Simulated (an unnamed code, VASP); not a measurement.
**SiHgRh: VASP beside the unnamed code**

```
Si Hg Rh
1.0
     4.46314    0.00000    0.00000
    -2.23157    3.86520    0.00000
     0.00000    0.00000    2.86524
Si Hg Rh
1 1 1
Cartesian
  0.0000 2.5768 1.4326
  0.0000 0.0000 1.4326
  2.2316 1.2884 0.0000
```

Change from the starting cell: species swapped into the CeNiAs type (P-6m2, No. 187).

Alike in both runs: functional PBE; k mesh 6 × 6 × 4; occupations gaussian, width 0.1 eV; no spin polarisation.

The unnamed code relaxed the structure, and its values are those at the end. VASP's run is a single point on that final structure, the one shown.

|  | VASP | unnamed code |
| --- | --- | --- |
| version | VASP 6.6.1 | unnamed code |
| potentials or method | VASP PAW PBE potentials, release 64 (Si, Hg, Rh_pv) | scalar-relativistic, plane waves, PAW |
| plane-wave cutoff (eV) | 520 | 420 |
| valence electrons in the cell | 31 | 41 |

```csv
,VASP,unnamed code,unnamed code less VASP
gap on the k mesh at the Fermi level (eV),none,none,-
pressure (GPa),0.8,0.1,-0.74
```

A gap of «none» marks a metal or a gap that the smearing closes. VASP's potentials hold 31 valence electrons a cell and the unnamed code's 41, so a difference there can come from the potentials and not from the codes.

The k mesh is coarse, so the values compare programs but aren't converged. Neither program's run includes spin-orbit coupling.

How long it took:

|  | VASP | unnamed code |
| --- | --- | --- |
| wall time | not given | 28 s |
| run on | 1 core | 1 thread |
| processor | Intel Xeon 8259CL | Arm Neoverse V2 |
| launch command | `mpirun -np 1 vasp_std > vasp.out` | `dft run input.yaml --threads 1 --pin off --max-ram 2560MiB --backend cpu --events-out ev --progress --plain --runs-dir out` |

Each run was timed once on a shared host, so it is rough. The unnamed code's time covers its whole relaxation, of 10 steps. The unnamed code was a development build.
